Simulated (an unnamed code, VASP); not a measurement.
Ta: VASP beside the unnamed code

File INCAR:

```
SYSTEM = Ta
PREC     = Accurate       ! precision mode
ENCUT    = 520            ! plane-wave cutoff, eV
EDIFF    = 1E-7           ! SCF threshold, eV
ISMEAR   = -1             ! smearing method
SIGMA    = 0.08           ! smearing width, eV
LREAL    = .False.        ! projectors in reciprocal space
LASPH    = .True.         ! aspherical terms in the spheres
NELM     = 100            ! most SCF steps
ALGO     = Normal         ! electronic algorithm
ISIF     = 2              ! what is computed and relaxed
LWAVE    = .False.        ! write WAVECAR
LCHARG   = .False.        ! write CHGCAR
LDIPOL   = .True.       
IDIPOL   = 3            
DIPOL    = 0.5 0.5 0.500
GGA      = PS             ! functional
NBANDS   = 36             ! bands
```

KPOINTS

```
regular mesh
0
Gamma
  8 8 1
  0 0 0
```

POSCAR

```
Ta
1.0
    4.6404568516      0.0000000000      0.0000000000
   -2.3202284258      4.0187535186      0.0000000000
    0.0000000000      0.0000000000     19.7889000000
Ta
5
Direct
    0.8333333330      0.1666666670      0.4042666053
    0.1666666670      0.8333333330      0.4521333025
    0.5000000000      0.5000000000      0.5000000000
    0.8333333330      0.1666666670      0.5478666975
    0.1666666670      0.8333333330      0.5957333947
```

Input for the unnamed code:

```yaml
crystal:
  lattice:
    - [4.6404568516, 0.0, 0.0]
    - [-2.3202284258, 4.0187535186, 0.0]
    - [0.0, 0.0, 19.7889]
  atoms:
    - { symbol: Ta, position: [0.833333333, 0.166666667, 0.4042666053] }
    - { symbol: Ta, position: [0.166666667, 0.833333333, 0.4521333025] }
    - { symbol: Ta, position: [0.5, 0.5, 0.5] }
    - { symbol: Ta, position: [0.833333333, 0.166666667, 0.5478666975] }
    - { symbol: Ta, position: [0.166666667, 0.833333333, 0.5957333947] }
kpoints:
  mp_grid: { grid: [8, 8, 1] }
scf:
  occupations: { method: fermi_dirac, width: 0.08 }
hamiltonian:
  xc: pbesol
  pseudopotentials: { kind: paw }
output:
  forces: true
  stress: true
  eigenvalues: true
  populations: true
efield:
  axis: 3
  amplitude: 0
  dipole_correction: true
```

Alike in both runs: task single point; functional PBEsol; k mesh 8 × 8 × 1; occupations fermi-dirac, width 0.08 eV; no spin polarisation.

|  | VASP | unnamed code |
| --- | --- | --- |
| version | VASP 6.6.1 | unnamed code |
| potentials or method | VASP PAW PBE potentials, release 64 (Ta_pv) | PAW with the unnamed code's default frozen-core files, scalar-relativistic |
| plane-wave cutoff (eV) | 520 | 420 |
| valence electrons in the cell | 55 | 65 |

|  | VASP | unnamed code | unnamed code less VASP |
| --- | --- | --- | --- |
| rms of the force components (eV/Å) | 1.014 | 1.013 | -0.0011 |

VASP's potentials were made for PBE, not for PBEsol. Atom by atom the forces differ by 0.001 eV/Å (rms over components). VASP's potentials hold 55 valence electrons a cell and the unnamed code's 65, so a difference there can come from the potentials and not from the codes.

Neither program's run includes spin-orbit coupling.

Time and hardware:

|  | VASP | unnamed code |
| --- | --- | --- |
| wall time | not given | 2.5 s |
| run on | 1 core | 2 threads |
| processor | AMD EPYC 9R45 (Zen 5) | AMD EPYC 9R45 (Zen 5) |
| launch command | `mpirun -np 1 vasp_std > vasp.out` | `dft run input.yaml --threads 2 --pin off --max-ram 4096MiB --backend cpu --events-out ev --progress --plain --runs-dir out` |

Each time is that of a single run on a shared host, so it is rough. A run may also have computed things that aren't shown. The unnamed code was a development build. These times show the scale of the cost.
